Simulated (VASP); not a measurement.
# TiH in VASP: further runs, part 2 of 2

VASP 6.6.1. The steps go on from the part before.

## 4. Single point, LDA (atoms displaced along a vibrational mode, the cell strained)

INCAR

```
SYSTEM = TiH
PREC = Accurate ; ENCUT = 520
EDIFF = 1E-7 ; ISMEAR = 0
SIGMA = 0.15 ; LREAL = .False.
LASPH = .True. ; NELM = 100
ALGO = Normal ; ISIF = 2
LWAVE = .False. ; LCHARG = .True.
LELF = .True. ; LVHAR = .True.
NBANDS = 14
```

KPOINTS

```
regular mesh
0
Gamma
  18 18 18
  0 0 0
```

POSCAR

```
TiH
1.0
    0.0000000000      2.0516219871      2.0516219871
    2.0994247794      0.0000000000      2.0516219871
    2.0994247794      2.0516219871      0.0000000000
Ti H
1 1
Direct
   -0.0003818299      0.0003818299      0.0003818299
    0.5181319952      0.4818680048      0.4818680048
```

Potentials or basis: VASP PAW LDA potentials, release 64 (Ti_sv, H).

Command:

```bash
$ cat potpaw_LDA.64/Ti_sv/POTCAR potpaw_LDA.64/H/POTCAR > POTCAR
$ mpirun -np 1 vasp_std > vasp.out
```

OUTCAR:

```text
SYSTEM = TiH
   PREC = Accurate
   ENCUT = 520
   EDIFF = 1E-7
   ISMEAR = 0
   LREAL = .False.
   LASPH = .True.
   NELM = 100
   ISIF = 2

 ion  position               nearest neighbor table
   1  1.000  0.000  0.000-
   2  0.518  0.482  0.482-

  LATTYP: Found a body centered tetragonal cell.
 ALAT       =     2.9014316390
 C/A-ratio  =     1.4471647384

  Lattice vectors:

 A1 = (   2.0994247794,   0.0000000000,   2.0516219871)
 A2 = (   2.0994247794,   0.0000000000,  -2.0516219871)
[... 593 lines left out ...]

------------------------ aborting loop because EDIFF is reached ----------------------------------------

  FORCE on cell =-STRESS in cart. coord.  units (eV):
  Direction    XX          YY          ZZ          XY          YZ          ZX
  --------------------------------------------------------------------------------------
  -------------------------------------------------------------------------------------
  Total       -0.2090995     -0.4236582     -0.4236582      0.0000000      0.0000000      0.0000000
  in kB      -18.9556435    -38.4061909    -38.4061909      0.0000000      0.0000000      0.0000000
  external PRESSURE =     -31.9226751 kB  Pullay stress =       0.0000000 kB

 VOLUME and BASIS-vectors are now :
 -----------------------------------------------------------------------------
  energy-cutoff  :      520.00
  volume of cell :       17.67
      direct lattice vectors                 reciprocal lattice vectors
     0.000000000  2.051621987  2.051621987    -0.238160474  0.243709613  0.243709613
     2.099424779  0.000000000  2.051621987     0.238160474 -0.243709613  0.243709613
     2.099424779  2.051621987  0.000000000     0.238160474  0.243709613 -0.243709613

 POSITION                                       TOTAL-FORCE (eV/Angst)
 -----------------------------------------------------------------------------------
      0.00160      2.05162      2.05162        -0.180132      0.000000      0.000000
      2.02329      2.05162      2.05162         0.180132      0.000000      0.000000
 -----------------------------------------------------------------------------------
    total drift:                                0.000044     -0.000000     -0.000000

  FREE ENERGIE OF THE ION-ELECTRON SYSTEM (eV)
  ---------------------------------------------------
  free  energy   TOTEN  =       -12.8937668828 eV

  energy  without entropy=      -12.8716967778  energy(sigma->0) =      -12.88273183
```

OSZICAR:

```text
N       E                     dE             d eps       ncg     rms          rms(c)
DAV:   1     0.926296714268E+02    0.92630E+02   -0.64021E+03 13470   0.106E+03
DAV:   2    -0.996371658655E+01   -0.10259E+03   -0.98729E+02 14130   0.293E+02
DAV:   3    -0.143425178796E+02   -0.43788E+01   -0.43251E+01 17424   0.609E+01
DAV:   4    -0.144368208354E+02   -0.94303E-01   -0.94149E-01 15156   0.807E+00
DAV:   5    -0.144389064295E+02   -0.20856E-02   -0.20855E-02 15876   0.109E+00    0.110E+01
DAV:   6    -0.129337731189E+02    0.15051E+01   -0.18951E+00 15198   0.231E+01    0.251E+00
DAV:   7    -0.128945472409E+02    0.39226E-01   -0.15266E-01 15950   0.318E+00    0.133E+00
DAV:   8    -0.128931841110E+02    0.13631E-02   -0.38652E-02 14334   0.242E+00    0.336E-01
DAV:   9    -0.128937428652E+02   -0.55875E-03   -0.33360E-03 16746   0.617E-01    0.120E-01
DAV:  10    -0.128937692154E+02   -0.26350E-04   -0.20674E-04 14148   0.191E-01    0.576E-02
DAV:  11    -0.128937678431E+02    0.13723E-05   -0.56379E-05 14448   0.776E-02    0.113E-02
DAV:  12    -0.128937668902E+02    0.95295E-06   -0.25882E-06 16406   0.203E-02    0.483E-03
DAV:  13    -0.128937668828E+02    0.73387E-08   -0.27171E-07 14292   0.665E-03
   1 F= -.12893767E+02 E0= -.12882732E+02  d E =-.220701E-01
```

stdout:

```text
POSCAR found type information on POSCAR TiH
 POSCAR found :  2 types and       2 ions
 scaLAPACK will be used
 LDA part: xc-table for (Slater(with rela. corr.)+CA(PZ))
 , standard interpolation
 POSCAR, INCAR and KPOINTS ok, starting setup
 FFT: planning ... GRIDC
 FFT: planning ... GRID_SOFT
 FFT: planning ... GRID
 WAVECAR not read
 entering main loop
```

Wall time 2.1 min (1 thread of Intel Xeon 8259CL, shared host); peak memory 0.23 GiB.

Results:

| Quantity | Value |
| --- | --- |
| Free energy | -12.8938 eV |
| Pressure | -3.2 GPa |
| Largest force | 0.180 eV/Å |
| Band gap on the k mesh | zero (an odd number of electrons rules out a gap without spin polarisation) |

Forces on the atoms (eV/Å):
```
Ti  -0.180  0.000  0.000
H    0.180  0.000  0.000
```

Levels at points of the mesh, in eV from the Fermi level:
| k point | band 3 | band 4 | band 5 | band 6 | band 7 | band 8 | band 9 | band 10 | band 11 | band 12 |
| --- | --- | --- | --- | --- | --- | --- | --- | --- | --- | --- |
| (0.00, 0.00, 0.00) | -32.26 | -32.25 | -9.53 | 0.54 | 0.74 | 0.74 | 2.07 | 2.28 | 11.03 | 14.83 |
| (0.50, 0.00, 0.00) | -32.35 | -32.33 | -4.96 | -3.17 | 0.15 | 0.33 | 3.34 | 3.43 | 7.46 | 9.50 |
| (0.50, 0.50, 0.00) | -32.53 | -32.48 | -6.91 | -1.96 | 1.95 | 3.28 | 3.71 | 3.84 | 6.98 | 9.76 |
| (0.00, 0.50, 0.50) | -32.48 | -32.48 | -6.94 | -1.92 | 1.52 | 3.28 | 3.77 | 3.77 | 6.86 | 10.17 |

Caveat: the cell differs from its parent crystal (atoms displaced along a vibrational mode, the cell strained); the cell stands under tension; an odd number of electrons without spin polarisation forces a metal; a magnetic or distorted state may lie lower.

## 5. Single point, LDA

INCAR

```
SYSTEM = TiH
PREC = Accurate ; ENCUT = 520
EDIFF = 1E-6 ; ISMEAR = 0
SIGMA = 0.15 ; LREAL = .FALSE.
LASPH = .TRUE. ; NELM = 60
ALGO = Normal ; ISIF = 2
LWAVE = .FALSE. ; LCHARG = .FALSE.
GGA = CA ; NBANDS = 14
```

KPOINTS

```
Automatic mesh
0
G
  18 18 18
  0 0 0
```

POSCAR

```
TiH
1.0
    0.0000000000      2.0516219871      2.0516219871
    2.0994247794      0.0000000000      2.0516219871
    2.0994247794      2.0516219871      0.0000000000
Ti H
1 1
Direct
    0.0000000000      0.0000000000      0.0000000000
    0.5000000000      0.5000000000      0.5000000000
```

Command:

```bash
$ cat potpaw_LDA.64/Ti_sv/POTCAR potpaw_LDA.64/H/POTCAR > POTCAR
$ mpirun -np 1 vasp_std > vasp.out
```

It took 1.8 min on 1 thread of Intel Xeon 8259CL, shared host; peak memory 0.23 GiB.

It converged, with:

```
Free energy            : -12.9006 eV
Pressure               : -3.4 GPa
Band gap on the k mesh : zero (an odd number of electrons rules out a gap without spin polarisation)
```

Stress tensor (GPa, compression positive):
```
-3.00  0.00  0.00
 0.00 -3.59  0.00
 0.00  0.00 -3.59
```

Levels at points of the mesh, in eV from the Fermi level:
```
           k point  band 4  band 5  band 6  band 7  band 8  band 9
(0.00, 0.00, 0.00)  -32.25   -9.54    0.54    0.74    0.74    2.07
(0.50, 0.00, 0.00)  -32.33   -4.95   -3.18    0.14    0.32    3.34
(0.50, 0.50, 0.00)  -32.48   -6.92   -1.96    1.95    3.28    3.70
(0.00, 0.50, 0.50)  -32.49   -6.94   -1.92    1.55    3.28    3.77
```

Caveat: the cell stands under tension; an odd number of electrons without spin polarisation forces a metal; a magnetic or distorted state may lie lower.

## 6. Single point, LDA (atoms displaced along a vibrational mode, the cell strained)

INCAR

```
PREC = Accurate ; ENCUT = 520
EDIFF = 1E-6 ; ISMEAR = 0
SIGMA = 0.15 ; LREAL = F
LASPH = T ; NELM = 60
ALGO = Normal ; ISIF = 2
LWAVE = F ; LCHARG = F
NBANDS = 14
```

KPOINTS

```
regular mesh
0
Gamma
  18 18 18
```

POSCAR

```
TiH
1.0
    0.0000000000      2.0516219871      2.0516219871
    2.1474327339      0.0000000000      2.0516219871
    2.1474327339      2.0516219871      0.0000000000
Ti H
1 1
Direct
   -0.0005727448      0.0005727448      0.0005727448
    0.5271979928      0.4728020072      0.4728020072
```

Potentials or basis: VASP PAW LDA potentials, release 64 (Ti_sv, H).

Command:

```bash
$ cat potpaw_LDA.64/Ti_sv/POTCAR potpaw_LDA.64/H/POTCAR > POTCAR
$ mpirun -np 1 vasp_std > vasp.out
```

It took 2.3 min on 1 thread of Intel Xeon 8259CL, shared host; peak memory 0.23 GiB.

It converged, with:

```yaml
Free_energy: -12.8794 eV
Pressure: -6.2 GPa
Largest_force: 0.181 eV/Å
Band_gap_on_the_k_mesh: zero (an odd number of electrons rules out a gap without spin polarisation)
```

Forces on the atoms (eV/Å):
```
Ti  -0.181  0.000  0.000
H    0.181  0.000  0.000
```

Stress tensor (GPa, compression positive):
```
-4.04  0.00  0.00
 0.00 -7.30  0.00
 0.00  0.00 -7.30
```

Levels at points of the mesh, in eV from the Fermi level:
| k point | band 4 | band 5 | band 6 | band 7 | band 8 | band 9 |
| --- | --- | --- | --- | --- | --- | --- |
| (0.00, 0.00, 0.00) | -32.29 | -9.42 | 0.42 | 0.80 | 0.80 | 1.90 |
| (0.50, 0.00, 0.00) | -32.37 | -4.95 | -3.08 | 0.08 | 0.42 | 3.22 |
| (0.50, 0.50, 0.00) | -32.50 | -6.77 | -1.89 | 2.00 | 3.18 | 3.54 |
| (0.00, 0.50, 0.50) | -32.51 | -6.82 | -1.83 | 1.17 | 3.20 | 3.66 |

Caveat: the cell differs from its parent crystal (atoms displaced along a vibrational mode, the cell strained); the cell stands under tension; an odd number of electrons without spin polarisation forces a metal; a magnetic or distorted state may lie lower.

## 7. Single point, LDA

This run uses another cell than the first one, of 9.04 Å³/atom.

INCAR

```
PREC = Accurate
ENCUT = 520
EDIFF = 1E-6
ISMEAR = 0
SIGMA = 0.15
LREAL = F
LASPH = T
NELM = 80
ALGO = Normal
ISIF = 2
LWAVE = F
LCHARG = F
NBANDS = 14
```

KPOINTS is that of step 6.

POSCAR

```
TiH
1.0
    0.0000000000      2.0516219871      2.0516219871
    2.1474327339      0.0000000000      2.0516219871
    2.1474327339      2.0516219871      0.0000000000
Ti H
1 1
Direct
    0.0000000000      0.0000000000      0.0000000000
    0.5000000000      0.5000000000      0.5000000000
```

Command:

```bash
$ cat potpaw_LDA.64/Ti_sv/POTCAR potpaw_LDA.64/H/POTCAR > POTCAR
$ mpirun -np 1 vasp_std > vasp.out
```

Run time: 3.3 min. Hardware: 1 thread of Intel Xeon 8259CL, shared host; peak memory 0.23 GiB.

Results (log left out):

```
Free energy            : -12.8895 eV
Pressure               : -6.6 GPa
Band gap on the k mesh : zero (an odd number of electrons rules out a gap without spin polarisation)
```

Stress tensor (GPa, compression positive):
```
-6.16  0.00  0.00
 0.00 -6.82  0.00
 0.00  0.00 -6.82
```

Levels at points of the mesh, in eV from the Fermi level:
```
           k point  band 5  band 6  band 7  band 8  band 9  band 10
(0.00, 0.00, 0.00)   -9.43    0.41    0.81    0.81    1.90     2.31
(0.50, 0.00, 0.00)   -4.92   -3.12    0.07    0.42    3.21     3.39
(0.50, 0.50, 0.00)   -6.79   -1.89    2.00    3.18    3.53     3.81
(0.00, 0.50, 0.50)   -6.84   -1.83    1.23    3.19    3.66     3.66
```

Caveat: the cell stands under tension; an odd number of electrons without spin polarisation forces a metal; a magnetic or distorted state may lie lower.

## 8. Overview

| cell | gap on the mesh (eV) | pressure (GPa) | largest force (eV/Å) |
| --- | --- | --- | --- |
| a = 2.901, b = 2.935, c = 2.935 Å, angles 59.2, 60.4, 60.4°, 2 atoms, atomic positions A | none | -3.0 | 0.28 |
| a = 2.901, b = 2.935, c = 2.935 Å, angles 59.2, 60.4, 60.4°, 2 atoms, atomic positions B | none | -3.3 | 0.09 |
| a = 2.901, b = 2.935, c = 2.935 Å, angles 59.2, 60.4, 60.4°, 2 atoms, atomic positions C | none | -3.2 | 0.18 |
| a = 2.901, b = 2.935, c = 2.935 Å, angles 59.2, 60.4, 60.4°, 2 atoms, atomic positions D | none | -3.4 | - |
| a = 2.901, b = 2.970, c = 2.970 Å, angles 58.5, 60.8, 60.8°, 2 atoms, atomic positions A | none | -6.2 | 0.18 |
| a = 2.901, b = 2.970, c = 2.970 Å, angles 58.5, 60.8, 60.8°, 2 atoms, atomic positions D | none | -6.6 | - |

Alike in all rows: task single point; level LDA; potentials or basis VASP PAW LDA potentials, release 64 (Ti_sv, H); no spin polarisation; k mesh 18 × 18 × 18; cutoff (eV) 520; smearing gaussian 0.15 eV.

Caveats: an odd number of electrons without spin polarisation forces a metal; a magnetic or distorted state may lie lower; the cell stands under tension (at least some runs).

Absolute energies hang on the potentials; compare differences alone.
